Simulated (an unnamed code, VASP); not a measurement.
Two plane-wave programs on Hf

```
CELL_PARAMETERS angstrom
2.50879 -2.79578 0.00000
2.50879 2.79578 0.00000
0.00000 0.00000 2.33042
ATOMIC_POSITIONS crystal
Hf 0.75000 0.25000 0.72943
Hf 0.25000 0.75000 0.27057
```

Alike in both runs: task relaxation of cell and atoms; functional PBE; k mesh 6 × 6 × 8; occupations gaussian, width 0.1 eV; no spin polarisation.

|  | VASP | unnamed code |
| --- | --- | --- |
| version | VASP 6.6.1 | unnamed code |
| potentials or method | VASP PAW PBE potentials, release 64 (Hf_pv) | scalar-relativistic, plane waves, PAW |
| plane-wave cutoff (eV) | 600 | 420 |
| valence electrons in the cell | 20 | 52 |

|  | VASP | unnamed code | unnamed code less VASP |
| --- | --- | --- | --- |
| gap on the k mesh at the Fermi level, each at its own relaxed structure (eV) | none | none | - |
| relaxed volume (Å³/atom) | 22.23 | 22.30 | +0.065 |
| relaxed length of the cell vector where the two differ most in proportion (Å) | 3.164 | 3.170 | +0.0055 |

A gap of «none» marks a metal or a gap that the smearing closes. VASP's potentials hold 20 valence electrons a cell and the unnamed code's 52, so a difference there can come from the potentials and not from the codes.

Neither program's run includes spin-orbit coupling. Noted on VASP's run: the volume moved by over 15 %.

Cost of the runs:

- unnamed code: 72 s of wall time on 1 thread of an Arm Neoverse V2, started by `dft run input.yaml --threads 1 --pin off --max-ram 2560MiB --backend cpu --events-out ev --progress --plain --runs-dir out`.

Each time is that of a single run on a host shared with other jobs, which can slow it. The unnamed code's time covers its whole relaxation, of 15 steps. The unnamed code was a development build.
